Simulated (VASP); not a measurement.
Here is a VASP 6.6.1 calculation.

The input INCAR:

```
PREC = Accurate
ENCUT = 520
EDIFF = 1E-7
ISMEAR = 0
SIGMA = 0.1
LREAL = False
LASPH = True
NELM = 80
ALGO = Fast
ISIF = 2
LWAVE = False
LCHARG = True
GGA = PE
LELF = True
LVHAR = True
NBANDS = 40
```

KPOINTS

```
Automatic mesh
0
Gamma
  8 8 6
```

POSCAR

```
Na2AlIn
1.0
    5.2236046197      0.0000000000      0.0000000000
    0.0000000000      5.2236046197      0.0000000000
    0.0000000000      0.0000000000      7.3282579431
Na Al In
4 2 2
Direct
    0.5000000000      0.0000000000      0.7542616217
    0.0000000000      0.5000000000      0.2457383783
    0.0000000000      0.0000000000      0.5000000000
    0.5000000000      0.5000000000      0.5000000000
    0.0000000000      0.5000000000      0.7836412665
    0.5000000000      0.0000000000      0.2163587335
    0.0000000000      0.0000000000      0.0000000000
    0.5000000000      0.5000000000      0.0000000000
```

Potentials or basis: VASP PAW PBE potentials, release 64 (Na_pv, Al, In_d).

Command:

```sh
$ cat potpaw_PBE.64/Na_pv/POTCAR potpaw_PBE.64/Al/POTCAR potpaw_PBE.64/In_d/POTCAR > POTCAR
$ mpirun -np 1 vasp_std > vasp.out
```

Task: Estimate the pressure.

Result: 0.0 GPa.

Task: Predict the band gap on the k mesh.

Result: Zero (bands 30 and 31 overlap by 1.07 eV).

Forces in eV/Å, atoms in the order of the input:
```
Na   0.000  0.000 -0.002
Na   0.000  0.000  0.002
Na   0.000  0.000  0.000
Na   0.000  0.000  0.000
Al   0.000  0.000  0.003
Al   0.000  0.000 -0.003
In   0.000  0.000  0.000
In   0.000  0.000  0.000
```

Caveat: spin-orbit coupling is left out, which moves the levels of the heavy elements.

The PBE single point behind this (8 atoms in its input) needed 19 min of wall time on one MPI rank of Intel Xeon 8481C. The host was shared, so the time is rough.
